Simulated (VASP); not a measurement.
Set up this calculation in VASP 6.6.1, as the native input.

- Task: single point
- Functional: r2SCAN
- Dispersion: D3(BJ)
- Potentials or basis: VASP PAW PBE potentials, release 64 (C_h, N_h, H_h, S)
- Cutoff: 1080 eV
- k mesh: 1 × 1 × 1
- Occupations: fermi-dirac, width 0.02 eV
- Spin: no spin polarisation
- Dipole correction: no
- Further INCAR settings: LREAL = Auto; ALGO = Normal; EDIFF = 1e-06; NBANDS = 96

System: H3C4S4N.

```
C N H S
1.0
     9.18506    0.00000    0.00000
     0.00000    9.18506    0.00000
     0.00000    0.00000    9.18506
C N H S
12 3 9 12
Direct
  0.07490 0.51737 0.82082
  0.11703 0.36437 0.85757
  0.42997 0.03649 0.68454
  0.35806 0.89842 0.71417
  0.73916 0.22911 0.90302
  0.62959 0.20207 0.01057
  0.84445 0.71931 0.20481
  0.38813 0.51526 0.35774
  0.19192 0.86066 0.27445
  0.86375 0.83221 0.72934
  0.49934 0.51535 0.84430
  0.87342 0.21425 0.36285
  0.13232 0.24547 0.89521
  0.31418 0.78739 0.75159
  0.54591 0.18969 0.10507
  0.99444 0.55403 0.89998
  0.16540 0.59347 0.81713
  0.01379 0.50650 0.72018
  0.39069 0.11699 0.76311
  0.54818 0.03395 0.69518
  0.41542 0.07961 0.56683
  0.72386 0.33667 0.85638
  0.85496 0.21044 0.95275
  0.72479 0.14950 0.80668
  0.74805 0.85638 0.17743
  0.91197 0.56859 0.22725
  0.25732 0.40481 0.33546
  0.51563 0.62262 0.35625
  0.12456 0.86207 0.43158
  0.25115 0.85875 0.12018
  0.98599 0.92228 0.80469
  0.73604 0.75569 0.65283
  0.53175 0.59614 0.98686
  0.45198 0.41979 0.70802
  0.97568 0.18736 0.23079
  0.75888 0.24596 0.49092
```

These files were run (other wordings do the same):

POSCAR

```
H3C4S4N
1.0
    9.1850580000      0.0000000000      0.0000000000
    0.0000000000      9.1850580000      0.0000000000
    0.0000000000      0.0000000000      9.1850580000
C N H S
12 3 9 12
Direct
    0.0749042630      0.5173728898      0.8208222528
    0.1170270237      0.3643744002      0.8575667132
    0.4299700666      1.0364877391      0.6845356883
    0.3580597967      0.8984156660      0.7141707761
    0.7391570091      0.2291112370      0.9030209717
    0.6295877500      0.2020673141      1.0105652027
    0.8444475800      0.7193095569      0.2048109005
    0.3881303744      0.5152607637      0.3577440665
    0.1919203994      0.8606586915      0.2744457357
    0.8637506698      0.8322103138      0.7293367119
    0.4993436078      0.5153478617      0.8442951585
    0.8734185456      0.2142501441      0.3628501856
    0.1323236064      0.2454747700      0.8952148152
    0.3141841891      0.7873875157      0.7515902458
    0.5459083655      0.1896885137      1.1050665113
   -0.0055633835      0.5540302522      0.8999834296
    0.1653990644      0.5934747500      0.8171314759
    0.0137941426      0.5064965295      0.7201805367
    0.3906888775      1.1169880473      0.7631089537
    0.5481838003      1.0339510104      0.6951834164
    0.4154247039      1.0796121266      0.5668336553
    0.7238604264      0.3366663553      0.8563800033
    0.8549646611      0.2104396075      0.9527539184
    0.7247858424      0.1495036830      0.8066797183
    0.7480518904      0.8563800033      0.1774294730
    0.9119702891      0.5685865021      0.2272495176
    0.2573200953      0.4048096376      0.3354578708
    0.5156309301      0.6226199116      0.3562525136
    0.1245609990      0.8620740337      0.4315813792
    0.2511470260      0.8587534232      0.1201843255
    0.9859926851      0.9222805125      0.8046873520
    0.7360432563      0.7556947381      0.6528320235
    0.5317549437      0.5961421256      0.9868636649
    0.4519840811      0.4197904902      0.7080194812
    0.9756824617      0.1873586427      0.2307878731
    0.7588847017      0.2459646961      0.4909168783
```

INCAR.step1

```
SYSTEM = H3C4S4N
ALGO = Normal
EDIFF = 1E-5
ENCUT = 1080
GGA = PE
GGA_COMPAT = .FALSE.
ISMEAR = -1
LASPH = .TRUE.
LCHARG = .FALSE.
LREAL = Auto
LWAVE = .TRUE.
NBANDS = 96
NELM = 120
PREC = Accurate
SIGMA = 0.02
```

INCAR.step2

```
SYSTEM = H3C4S4N
ALGO = Normal
EDIFF = 1E-6
ENCUT = 1080
GGA_COMPAT = .FALSE.
ISIF = 2
ISMEAR = -1
ISTART = 1
IVDW = 12
LASPH = .TRUE.
LCHARG = .FALSE.
LMIXTAU = .TRUE.
LREAL = Auto
LWAVE = .FALSE.
METAGGA = R2SCAN
NBANDS = 96
NELM = 120
PREC = Accurate
SIGMA = 0.02
VDW_A1 = 0.49484001
VDW_A2 = 5.73083694
VDW_S6 = 1.0
VDW_S8 = 0.78981345
```

KPOINTS

```
k-points
0
G
  1 1 1
  0 0 0
```

Potentials or basis: VASP PAW PBE potentials, release 64 (C_h, N_h, H_h, S).

Command:

```bash
$ cat potpaw_PBE.64/C_h/POTCAR potpaw_PBE.64/N_h/POTCAR potpaw_PBE.64/H_h/POTCAR potpaw_PBE.64/S/POTCAR > POTCAR
$ cp INCAR.step1 INCAR
$ mpirun -np 1 vasp_gam > vasp.out
$ cp INCAR.step2 INCAR
$ mpirun -np 1 vasp_gam > vasp.out
```

Results of the run:

The pressure is -1.3 GPa, the largest force is 2.491 eV/Å and the band gap on the k mesh is 3.55 eV. The dispersion energy per atom is -0.047 eV.

Caveat: the k points lie up to 0.68 Å⁻¹ apart; the PAW data sets were made with another functional, which shifts forces and pressure a little.

Wall time 20 min on 1 thread of AMD EPYC 7R43 64-Core Processor (Zen 3), on a shared host, peak memory 1.9 GiB.
